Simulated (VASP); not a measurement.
# SiC in VASP: a series of runs, part 2 of 2

VASP 6.6.1.

## (4) Single point, PBEsol (z stretched by +0.5 %, x and y held)

INCAR reads:

```
PREC     = Accurate       # precision mode
ENCUT    = 600            # plane-wave cutoff, eV
EDIFF    = 1E-6           # SCF threshold, eV
ISMEAR   = 0              # smearing method
SIGMA    = 0.01           # smearing width, eV
LREAL    = False          # projectors in reciprocal space
LASPH    = True           # aspherical terms in the spheres
NELM     = 120            # most SCF steps
ALGO     = Normal         # electronic algorithm
ISIF     = 2              # what is computed and relaxed
LWAVE    = False          # write WAVECAR
LCHARG   = False          # write CHGCAR
GGA      = PS             # functional
NBANDS   = 16             # bands
GGA_COMPAT= False
```

KPOINTS reads:

```
regular mesh
0
Gamma
  8 8 6
```

POSCAR reads:

```
SiC
1.0
    3.0757714184      0.0000000000      0.0000000000
   -1.5378857092      2.6636961846      0.0000000000
    0.0000000000      0.0000000000      5.0727747299
Si C
2 2
Direct
    0.3333333333      0.6666666667      0.0048479905
    0.6666666667      0.3333333333      0.5048479905
    0.3333333333      0.6666666667      0.3801520095
    0.6666666667      0.3333333333      0.8801520095
```

Launch:

```bash
$ cat potpaw_PBE.64/Si/POTCAR potpaw_PBE.64/C/POTCAR > POTCAR
$ mpirun -np 1 vasp_std > vasp.out
```

Wall time 38 s (1 thread of Intel Xeon 8259CL, shared host); peak memory 0.18 GiB.

The run converged. Its results:

| Item | Value |
| --- | --- |
| Free energy | -31.8219 eV |
| Pressure | -0.8 GPa |
| Band gap on the k mesh | 2.34 eV (least direct gap 3.88 eV) |

Stress tensor (GPa, compression positive):
```
-0.01  0.00  0.00
 0.00 -0.01  0.00
 0.00  0.00 -2.48
```

Levels at points of the mesh, in eV from the valence-band top:
```
           k point  band 6  band 7  band 8  band 9  band 10  band 11
(0.00, 0.00, 0.00)   -0.16    0.00    0.00    4.77     6.01     6.59
(0.50, 0.00, 0.00)   -3.35   -3.32   -1.21    2.67     4.07     6.75
(0.00, 0.00, 0.50)   -0.70   -0.70   -0.70    5.83     5.83     7.27
(0.50, 0.00, 0.50)   -2.45   -2.38   -2.38    3.13     3.13     5.11
```

Caveat: the cell differs from its parent crystal (z stretched by +0.5 %, x and y held); the PAW data sets were made with another functional, which shifts forces and pressure a little. A k mesh can miss the band edges.

## (5) Single point, PBEsol

This run uses another cell than the first one, of 10.49 Å³/atom.

INCAR reads:

```
ALGO = Normal
EDIFF = 1E-6
ENCUT = 600
GGA = PS
GGA_COMPAT = False
ISIF = 2
ISMEAR = 0
LASPH = True
LCHARG = False
LREAL = False
LWAVE = False
NBANDS = 16
NELM = 120
PREC = Accurate
SIGMA = 0.01
```

KPOINTS reads:

```
k-points
0
Gamma
  8 8 6
```

POSCAR reads:

```
SiC
1.0
    3.0911502755      0.0000000000      0.0000000000
   -1.5455751378      2.6770146655      0.0000000000
    0.0000000000      0.0000000000      5.0727747299
Si C
2 2
Direct
    0.3333333333      0.6666666667      0.0045712463
    0.6666666667      0.3333333333      0.5045712463
    0.3333333333      0.6666666667      0.3804287537
    0.6666666667      0.3333333333      0.8804287537
```

Launch:

```bash
$ cat potpaw_PBE.64/Si/POTCAR potpaw_PBE.64/C/POTCAR > POTCAR
$ mpirun -np 1 vasp_std > vasp.out
```

Run time: 39 s. Hardware: 1 thread of Intel Xeon 8259CL, shared host; peak memory 0.18 GiB.

It converged, with:

```
Free energy            : -31.8184 eV
Pressure               : -3.0 GPa
Band gap on the k mesh : 2.40 eV (least direct gap 3.82 eV)
```

Levels at points of the mesh, in eV from the valence-band top:
```csv
k point,band 4,band 5,band 6,band 7,band 8,band 9,band 10,band 11,band 12,band 13
"(0.00, 0.00, 0.00)",-1.32,-1.32,-0.11,0.00,0.00,4.62,6.00,6.51,6.51,7.56
"(0.50, 0.00, 0.00)",-6.28,-5.42,-3.31,-3.30,-1.19,2.63,4.11,6.69,6.99,9.85
"(0.00, 0.00, 0.50)",-4.44,-0.71,-0.71,-0.71,-0.71,5.70,5.70,7.19,7.19,7.19
"(0.50, 0.00, 0.50)",-8.25,-2.44,-2.44,-2.33,-2.33,3.14,3.14,5.10,5.10,10.20
```

Caveat: the PAW data sets were made with another functional, which shifts forces and pressure a little.

## (6) Single point, PBEsol (equal xy, yz and zx engineering shears of -0.5 %)

INCAR reads:

```
SYSTEM = SiC
PREC = Accurate
ENCUT = 600
EDIFF = 1E-6
ISMEAR = 0
SIGMA = 0.01
LREAL = .False.
LASPH = .True.
NELM = 120
ALGO = Normal
ISIF = 2
LWAVE = .False.
LCHARG = .True.
GGA = PS
LELF = .True.
LVHAR = .True.
NBANDS = 16
GGA_COMPAT = .False.
```

KPOINTS reads:

```
regular mesh
0
Gamma
  8 8 6
  0 0 0
```

POSCAR reads:

```
SiC
1.0
    3.0757714184     -0.0076894286     -0.0076894286
   -1.5445449497      2.6675408989     -0.0028145262
   -0.0126188426     -0.0126188426      5.0475370447
Si C
2 2
Direct
    0.3338127381      0.6669602316      0.0045901940
    0.6669893803      0.3336270091      0.5045876691
    0.3336931162      0.6663796090      0.3804139322
    0.6655047654      0.3330331503      0.8804082048
```

Potentials or basis: VASP PAW PBE potentials, release 64 (Si, C).

Launch:

```bash
$ cat potpaw_PBE.64/Si/POTCAR potpaw_PBE.64/C/POTCAR > POTCAR
$ mpirun -np 1 vasp_std > vasp.out
```

Run time: 2.7 min. Hardware: 1 thread of Intel Xeon 8259CL, shared host; peak memory 0.27 GiB.

The run converged. Its results:

```
Free energy            : -31.8216 eV
Pressure               : 0.3 GPa
Band gap on the k mesh : 2.34 eV (least direct gap 3.83 eV)
```

Stress tensor (GPa, compression positive):
```
0.26 0.98 0.74
0.98 0.27 0.74
0.74 0.74 0.23
```

Levels at points of the mesh, in eV from the valence-band top:
| k point | band 6 | band 7 | band 8 | band 9 | band 10 | band 11 |
| --- | --- | --- | --- | --- | --- | --- |
| (0.00, 0.00, 0.00) | -0.15 | -0.05 | 0.00 | 4.71 | 6.12 | 6.53 |
| (0.50, 0.00, 0.00) | -3.42 | -3.36 | -1.26 | 2.57 | 4.07 | 6.71 |
| (0.00, 0.50, 0.00) | -3.38 | -3.36 | -1.23 | 2.62 | 4.09 | 6.75 |
| (0.50, 0.50, 0.00) | -3.38 | -3.33 | -1.19 | 2.68 | 4.12 | 6.79 |
| (0.00, 0.00, 0.50) | -0.76 | -0.72 | -0.71 | 5.80 | 5.80 | 7.19 |
| (0.50, 0.00, 0.50) | -2.53 | -2.42 | -2.32 | 3.10 | 3.14 | 5.05 |
| (0.00, 0.50, 0.50) | -2.49 | -2.40 | -2.34 | 3.13 | 3.16 | 5.08 |
| (0.50, 0.50, 0.50) | -2.45 | -2.38 | -2.36 | 3.16 | 3.17 | 5.13 |

Caveat: the cell differs from its parent crystal (equal xy, yz and zx engineering shears of -0.5 %); the PAW data sets were made with another functional, which shifts forces and pressure a little. A k mesh can miss the band edges.

## (7) Summary

```tsv
cell	gap on the mesh (eV)	pressure (GPa)
a = 3.060, b = 3.060, c = 5.022 Å, angles 90.0, 90.0, 120.0°, 4 atoms, atomic positions A	2.35	3.7
a = 3.076, b = 3.076, c = 5.022 Å, angles 90.0, 90.0, 120.0°, 4 atoms, atomic positions B	2.40	1.4
a = 3.076, b = 3.076, c = 5.073 Å, angles 90.0, 90.0, 120.0°, 4 atoms, atomic positions C	2.34	-0.8
a = 3.091, b = 3.091, c = 5.073 Å, angles 90.0, 90.0, 120.0°, 4 atoms, atomic positions A	2.40	-3.0
a = 3.076, b = 3.082, c = 5.048 Å, angles 90.1, 90.3, 120.2°, 4 atoms, atomic positions D	2.34	0.3
```

Alike in all rows: task single point; level PBEsol; potentials or basis VASP PAW PBE potentials, release 64 (Si, C); no spin polarisation; k mesh 8 × 8 × 6; cutoff (eV) 600; smearing gaussian 0.01 eV.

Caveats: the PAW data sets were made with another functional, which shifts forces and pressure a little; the cell stands under pressure (at least some runs).

Total energies depend on the potentials used, so only differences within one code and one set of settings carry meaning.
